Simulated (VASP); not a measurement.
Input of a VASP 6.6.1 run:

Contents of INCAR:

```
PREC = Accurate ; ENCUT = 600
EDIFF = 1E-6 ; ISMEAR = 0
SIGMA = 0.1 ; LREAL = F
LASPH = T ; NELM = 200
ALGO = Normal ; ISIF = 2
LWAVE = F ; LCHARG = F
GGA = PE ; NBANDS = 33
GGA_COMPAT = F ; LMAXMIX = 6
```

The input KPOINTS:

```
Automatic mesh
0
Gamma
  6 6 6
  0.5 0.5 0.5
```

Contents of POSCAR:

```
Ba3PrBr
1.0
    6.4623020594      0.0000000000      0.0000000000
    0.0000000000      6.4623020594      0.0000000000
    0.0000000000      0.0000000000      6.4623020594
Ba Pr Br
3 1 1
Direct
    0.5000000000      0.0000000000      0.0000000000
    0.0000000000      0.0000000000      0.5000000000
    0.0000000000      0.5000000000      0.0000000000
    0.0000000000      0.0000000000      0.0000000000
    0.5000000000      0.5000000000      0.5000000000
```

Potentials or basis: VASP PAW PBE potentials, release 64 (Ba_sv, Pr, Br).

The run is started by

```bash
$ cat potpaw_PBE.64/Ba_sv/POTCAR potpaw_PBE.64/Pr/POTCAR potpaw_PBE.64/Br/POTCAR > POTCAR
$ mpirun -np 1 vasp_std > vasp.out
```

(1) What does it give for the band gap on the k mesh?

(2) What does it give for the pressure?

## Answers

(1) zero (bands 25 and 26 overlap by 0.21 eV).

(2) -0.6 GPa.

Caveat: spin-orbit coupling is left out, which moves the levels of the heavy elements; the run has no spin polarisation; semilocal functionals describe open f shells poorly, which spoils levels, moments and volumes.

Time and hardware: the PBE single point behind this (5 atoms in its input) took 5.2 min of wall time on one MPI rank of Intel Xeon 8481C. The host was shared with other jobs.
